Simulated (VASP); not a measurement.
Here is a VASP 6.6.1 calculation.

Contents of INCAR:

```
PREC = Accurate
ENCUT = 520
EDIFF = 1E-7
ISMEAR = 0
SIGMA = 0.1
LREAL = False
LASPH = True
NELM = 120
ALGO = Normal
ISIF = 2
LWAVE = False
LCHARG = False
LDIPOL = True
IDIPOL = 3
DIPOL = 0.5 0.5 0.484
GGA = PS
IBRION = 2
NSW = 90
EDIFFG = -0.03
GGA_COMPAT = False
NELMIN = 4
NELMDL = -8
```

File KPOINTS:

```
Automatic mesh
0
Gamma
  10 10 1
```

Contents of POSCAR:

```
Al3Ni3F
1.0
    2.8621655562      0.0000000000      0.0000000000
    0.0000000000      2.8621655562      0.0000000000
    0.0000000000      0.0000000000     26.1554138905
Ni Al F
3 3 1
Selective dynamics
Direct
    0.5000000000      0.5000000000      0.3249805198  F F F
    0.5000000000      0.5000000000      0.4344097021  F F F
    0.5000000000      0.5000000000      0.5461081300  T T T
    0.0000000000      0.0000000000      0.3796951109  F F F
    0.0000000000      0.0000000000      0.4892465214  T T T
    0.0000000000      0.0000000000      0.5974672255  T T T
    0.5000000000      0.5000000000      0.6158190666  T T T
```

Potentials or basis: VASP PAW PBE potentials, release 64 (Ni, Al, F).

Launch:

```bash
$ cat potpaw_PBE.64/Ni/POTCAR potpaw_PBE.64/Al/POTCAR potpaw_PBE.64/F/POTCAR > POTCAR
$ mpirun -np 1 vasp_std > vasp.out
```

(1) Predict the energy gained by relaxing.

(2) Estimate the band gap on the k mesh.

Answers

(1) 362.5 meV/atom.

(2) zero (bands 23 and 24 overlap by 1.17 eV).

Caveat: the run has no spin polarisation.

Run time: the PBEsol relaxation behind this (7 atoms in its input) took 30 min on one MPI rank of AMD EPYC 9R45 (Zen 5). The host was shared, so the time is rough.
